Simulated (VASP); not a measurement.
# Pd (P6_3/mmc) in VASP: further runs

Runs on Pd. Level: PBEsol. Tasks: single point.

Program: VASP 6.6.1. These are calculated values, not measurements. Logs are shortened: lines on timing, memory, paths and dates and some standing lists are left out, and cuts for length are marked.

## Step 1: The cell of the first run

Symmetry: P6_3/mmc, No. 194, hexagonal system. The conventional cell has a = 2.732 Å, b = 2.732 Å, c = 9.028 Å, α = 90.00°, β = 90.00°, γ = 120.00°. Pd (site symmetry -3m) has 12 Pd at 2.73 to 2.75 Å within 3.6 Å. Pd (site symmetry -6m2) has 12 Pd at 2.73 to 2.75 Å within 3.6 Å.

This isn't the form of Pd at room conditions, which is fcc.

## Step 2: Single point, PBEsol, collinear spin

Input file INCAR:

```
SYSTEM = Pd
  PREC = Accurate
  ENCUT = 500
  EDIFF = 1E-6
  ISMEAR = -1
  SIGMA = 0.05
  LREAL = .False.
  LASPH = .True.
  NELM = 200
  ALGO = Normal
  ISIF = 2
  LWAVE = .False.
  LCHARG = .True.
  ISPIN = 2
  MAGMOM = 0.5 0.5 0.5 0.5
  LORBIT = 11
  LMAXMIX = 4
  GGA = PS
  LELF = .True.
  LVHAR = .True.
  NBANDS = 32
  GGA_COMPAT = .False.
```

Input file KPOINTS:

```
regular mesh
0
Gamma
  13 13 4
  0 0 0
```

Input file POSCAR:

```
Pd
1.0
    2.7315210753      0.0000000000      0.0000000000
   -1.3657605376      2.3655666422      0.0000000000
    0.0000000000      0.0000000000      9.0278102121
Pd
4
Direct
    1.0000000000      1.0000000000      1.0000000000
    1.0000000000      0.0000000000      0.5000000000
    0.3333333333      0.6666666667      0.2500000000
    0.6666666667      0.3333333333      0.7500000000
```

Potentials or basis: VASP PAW PBE potentials, release 64 (Pd).

On the command line:

```console
$ cat potpaw_PBE.64/Pd/POTCAR > POTCAR
$ mpirun -np 1 vasp_std > vasp.out
```

OUTCAR:

```text
SYSTEM = Pd
   PREC = Accurate
   ENCUT = 500
   EDIFF = 1E-6
   ISMEAR = -1
   LREAL = .False.
   LASPH = .True.
   NELM = 200
   ISIF = 2
   ISPIN = 2
   LORBIT = 11
   GGA = PS

 ion  position               nearest neighbor table
   1  0.000  0.000  0.000-   3 2.75   4 2.75   3 2.75   4 2.75   4 2.75   3 2.75
   2  0.000  0.000  0.500-   3 2.75   4 2.75   3 2.75   4 2.75   4 2.75   3 2.75
   3  0.333  0.667  0.250-   1 2.75   2 2.75   1 2.75   2 2.75   1 2.75   2 2.75
   4  0.667  0.333  0.750-   1 2.75   2 2.75   1 2.75   2 2.75   1 2.75   2 2.75

  LATTYP: Found a hexagonal cell.
 ALAT       =     2.7315210753
 C/A-ratio  =     3.3050487121

  Lattice vectors:

 A1 = (   2.7315210753,   0.0000000000,   0.0000000000)
 A2 = (  -1.3657605376,   2.3655666422,   0.0000000000)
 A3 = (   0.0000000000,   0.0000000000,   9.0278102121)

Analysis of symmetry for initial positions (statically):
=====================================================================
 Subroutine PRICEL returns:
 Original cell was already a primitive cell.

 Routine SETGRP: Setting up the symmetry group for a
 hexagonal supercell.

 Subroutine GETGRP returns: Found 24 space group operations
 (whereof 12 operations were pure point group operations)
 out of a pool of 24 trial point group operations.

The static configuration has the point symmetry D_3d.
 The point group associated with its full space group is D_6h.

Analysis of symmetry for dynamics (positions and initial velocities):
=====================================================================
 Subroutine PRICEL returns:
 Original cell was already a primitive cell.

 Routine SETGRP: Setting up the symmetry group for a
 hexagonal supercell.

 Subroutine GETGRP returns: Found 24 space group operations
 (whereof 12 operations were pure point group operations)
 out of a pool of 24 trial point group operations.

The dynamic configuration has the point symmetry D_3d.
 The point group associated with its full space group is D_6h.

Analysis of structural, dynamic, and magnetic symmetry:
=====================================================================
 Subroutine PRICEL returns:
 Original cell was already a primitive cell.

 Routine SETGRP: Setting up the symmetry group for a
 hexagonal supercell.

 Subroutine GETGRP returns: Found 24 space group operations
 (whereof 12 operations were pure point group operations)
 out of a pool of 24 trial point group operations.

The overall configuration has the point symmetry D_3d.
 The point group associated with its full space group is D_6h.

 Subroutine INISYM returns: Found 24 space group operations
[... 131 lines left out ...]
   LRPA    =     F    only Hartree local field effects (RPA)
 spin polarized calculation
  energy-cutoff  :      500.00
  volume of cell :       58.33
 maximum number of plane-waves:      1511
 NGX is ok and might be reduce to    20

 number of electron      40.0000002 magnetization      -0.0002209

 number of electron      40.0000002 magnetization       0.0046014

 Free energy of the ion-electron system (eV)
  ---------------------------------------------------
  ext. energy  EPLUGINS =         0.00000000
  ---------------------------------------------------
  free energy    TOTEN  =       -23.81809830 eV

  energy without entropy =      -23.74523319  energy(sigma->0) =      -23.78166575

 E-fermi :   9.8434     XC(G=0): -13.4495

 val. band max:        9.8382745454   @ k =   0.3846   0.1538   0.0000
 cond. band min:       9.8477807333   @ k =   0.3077   0.2308   0.0000
 fundamental gap:      0.0095061879
 Fermi energy:         9.8433550519

 spin component 1

 k-point     1 :       0.0000    0.0000    0.0000
  band No.  band energies     occupation
      1       2.4843      1.00000
      2       4.1595      1.00000
      3       4.1660      1.00000
      4       4.3760      1.00000
      5       6.8202      1.00000
      6       6.8413      1.00000
[... 829 lines left out ...]
     31      28.6772      0.00000
     32      28.7544      0.00000

 [... further k-points ...]

 spin component 2

 k-point     1 :       0.0000    0.0000    0.0000
  band No.  band energies     occupation
      1       2.4846      1.00000
      2       4.1599      1.00000
      3       4.1663      1.00000
      4       4.3766      1.00000
      5       6.8208      1.00000
      6       6.8421      1.00000
[... 829 lines left out ...]
     31      28.6775      0.00000
     32      28.7546      0.00000

 [... further k-points ...]

------------------------ aborting loop because EDIFF is reached ----------------------------------------

  FORCE on cell =-STRESS in cart. coord.  units (eV):
  Direction    XX          YY          ZZ          XY          YZ          ZX
  --------------------------------------------------------------------------------------
  -------------------------------------------------------------------------------------
  Total       -0.0942622     -0.0942622     -0.1159339     -0.0000000      0.0000000      0.0000000
  in kB       -2.5889629     -2.5889629     -3.1841889     -0.0000000      0.0000000      0.0000000
  external PRESSURE =      -2.7873716 kB  Pullay stress =       0.0000000 kB

 VOLUME and BASIS-vectors are now :
 -----------------------------------------------------------------------------
  energy-cutoff  :      500.00
  volume of cell :       58.33
      direct lattice vectors                 reciprocal lattice vectors
     2.731521075  0.000000000  0.000000000     0.366096388  0.211365848  0.000000000
    -1.365760538  2.365566642  0.000000000     0.000000000  0.422731697  0.000000000
     0.000000000  0.000000000  9.027810212     0.000000000  0.000000000  0.110768833

 POSITION                                       TOTAL-FORCE (eV/Angst)
 -----------------------------------------------------------------------------------
      0.00000      0.00000      0.00000        -0.000000      0.000000      0.000000
      0.00000      0.00000      4.51391        -0.000000      0.000000      0.000000
     -0.00000      1.57704      2.25695         0.000000     -0.000000      0.000000
      1.36576      0.78852      6.77086        -0.000000      0.000000     -0.000000
 -----------------------------------------------------------------------------------
    total drift:                                0.000000     -0.000000      0.000000

  FREE ENERGIE OF THE ION-ELECTRON SYSTEM (eV)
  ---------------------------------------------------
  free  energy   TOTEN  =       -23.8180982989 eV

  energy  without entropy=      -23.7452331912  energy(sigma->0) =      -23.78166575

 total charge

# of ion       s       p       d       tot
------------------------------------------
    1        0.486   0.494   8.473   9.452
    2        0.486   0.494   8.473   9.452
    3        0.486   0.496   8.468   9.450
    4        0.486   0.496   8.468   9.450
--------------------------------------------------
tot          1.943   1.979  33.881  37.804

 magnetization (x)

# of ion       s       p       d       tot
------------------------------------------
    1        0.000  -0.000   0.001   0.001
    2        0.000  -0.000   0.001   0.001
    3        0.000  -0.000   0.001   0.001
    4        0.000  -0.000   0.001   0.001
--------------------------------------------------
tot          0.000  -0.000   0.004   0.004
```

It took 4.5 min on 1 thread of Oxide Virtual Turin-like, shared host; peak memory 0.26 GiB.

What came out:

```
Free energy                                           : -23.8181 eV
Pressure                                              : -0.3 GPa
Band gap on the k mesh                                : zero (filled and empty bands overlap)
Net moment                                            : 0.00 μB per cell
Valence electrons inside the program's atomic spheres : Pd 9.45
```

Caveat: the PAW data sets were made with another functional, which shifts forces and pressure a little.

(Continued in part 2 of 2.)
